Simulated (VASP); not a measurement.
GaN, 2 atoms in the cell. The structure is cubic, space group F-43m (No. 216). Conventional cell: a = 4.468 Å, b = 4.468 Å, c = 4.468 Å, α = 90.00°, β = 90.00°, γ = 90.00°. Ga (site symmetry -43m) has 4 N at 1.93 Å within 2.6 Å. Within 2.6 Å of N (site symmetry -43m) lie 4 Ga at 1.93 Å. 

| Quantity | Value |
| --- | --- |
| Program | VASP 6.6.1 |
| Task | single point |
| Functional | r2SCAN |
| Potentials or basis | VASP PAW PBE potentials, release 64 (Ga_d, N_h) |
| Cutoff | 1460 eV |
| k mesh | 10 × 10 × 10 |
| Occupations | gaussian, width 0.01 eV |
| Spin | no spin polarisation |
| Dipole correction | no |
| Further INCAR settings | ALGO = Normal; EDIFF = 1e-06; NBANDS = 16 |

Potentials or basis: VASP PAW PBE potentials, release 64 (Ga_d, N_h).

Run with:

```sh
$ cat potpaw_PBE.64/Ga_d/POTCAR potpaw_PBE.64/N_h/POTCAR > POTCAR
$ cp INCAR.step1 INCAR
$ mpirun -np 1 vasp_std > vasp.out
$ cp INCAR.step2 INCAR
$ mpirun -np 1 vasp_std > vasp.out
```

Hardware: 1 thread of AMD EPYC 7R43 64-Core Processor (Zen 3) (shared host).

**Question.** How long does it take, and how much memory?

**Answer.** Wall time 7.7 min on 1 thread of AMD EPYC 7R43 64-Core Processor (Zen 3), with other jobs on the host, peak memory 0.28 GiB. Counts: k points 47.
